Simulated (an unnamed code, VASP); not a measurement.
# Two plane-wave programs on TePt

File POSCAR:

```
TePt
1.0
    4.1673218764      0.0000000000      0.0000000000
   -2.0836609382      3.6090066107      0.0000000000
    0.0000000000      0.0000000000      5.2997875309
Te Pt
2 2
Direct
    0.3333333333      0.6666666667      0.2500000000
    0.6666666667      0.3333333333      0.7500000000
    0.0000000000      0.0000000000      0.0000000000
    0.0000000000      0.0000000000      0.5000000000
```

File INCAR.step1:

```
SYSTEM = TePt
PREC = Accurate
ENCUT = 520
ISMEAR = 0
SIGMA = 0.15
LREAL = .False.
LASPH = .True.
NELM = 100
NBANDS = 24
GGA = PE
ALGO = Normal
EDIFF = 1E-4
LWAVE = .True.
LCHARG = .False.
```

The input INCAR.step2:

```
SYSTEM = TePt
PREC = Accurate
ENCUT = 520
EDIFF = 1E-6
ISMEAR = 0
SIGMA = 0.15
LREAL = .False.
LASPH = .True.
NELM = 100
ALGO = Normal
ISIF = 2
LWAVE = .False.
LCHARG = .False.
METAGGA = R2SCAN
LMIXTAU = .True.
NBANDS = 24
ISTART = 1
```

File KPOINTS:

```
regular mesh
0
Gamma
  18 18 10
  0 0 0
```

Input for the unnamed code:

```yaml
crystal:
  lattice:
    - [4.1673218764, 0.0, 0.0]
    - [-2.0836609382, 3.6090066107, 0.0]
    - [0.0, 0.0, 5.2997875309]
  atoms:
    - { symbol: Te, position: [0.3333333333, 0.6666666667, 0.25] }
    - { symbol: Te, position: [0.6666666667, 0.3333333333, 0.75] }
    - { symbol: Pt, position: [0.0, 0.0, 0.0] }
    - { symbol: Pt, position: [0.0, 0.0, 0.5] }
basis:
  ecutwfc: 500
kpoints:
  mp_grid: { grid: [18, 18, 10] }
hamiltonian:
  xc: r2scan
scf:
  occupations: { method: gaussian, width: 0.15 }
output:
  forces: true
  stress: true
  eigenvalues: true
```

Alike in both runs: task single point; functional r2SCAN; k mesh 18 × 18 × 10; occupations gaussian, width 0.15 eV; no spin polarisation.

```csv
,VASP,unnamed code
version,VASP 6.6.1,unnamed code
potentials or method,"VASP PAW PBE potentials, release 64 (Te, Pt)","scalar-relativistic, plane waves, PAW"
plane-wave cutoff (eV),520,500
valence electrons in the cell,32,68
```

VASP gave:

```
gap on the k mesh at the Fermi level (eV)                     : none
pressure (GPa)                                                : 16.0
traceless stress, the component that is largest in VASP (GPa) : 5.05
```

Task: Estimate the unnamed code's values.

Result: gap on the k mesh at the Fermi level (eV): none; pressure (GPa): 15.9; traceless stress, the component that is largest in VASP (GPa): 4.91.

VASP's potentials were made for PBE, not for r2SCAN. A gap of «none» marks a metal or a gap that the smearing closes. With one functional, cell and mesh, what is left measures potentials, basis and numerics. VASP's potentials hold 32 valence electrons a cell and the unnamed code's 68, so a difference there can come from the potentials and not from the codes.

Neither program's run includes spin-orbit coupling.

Cost of the runs:

- unnamed code: 81 s of wall time on 1 thread of an Arm Neoverse V1, started by `dft run input.yaml --threads 1 --pin off --max-ram 2560MiB --backend cpu --events-out ev --progress --plain --runs-dir out`.

Each time is that of a single run on a host shared with other jobs, which can slow it. A run may also have computed things that aren't shown. The unnamed code was a development build.
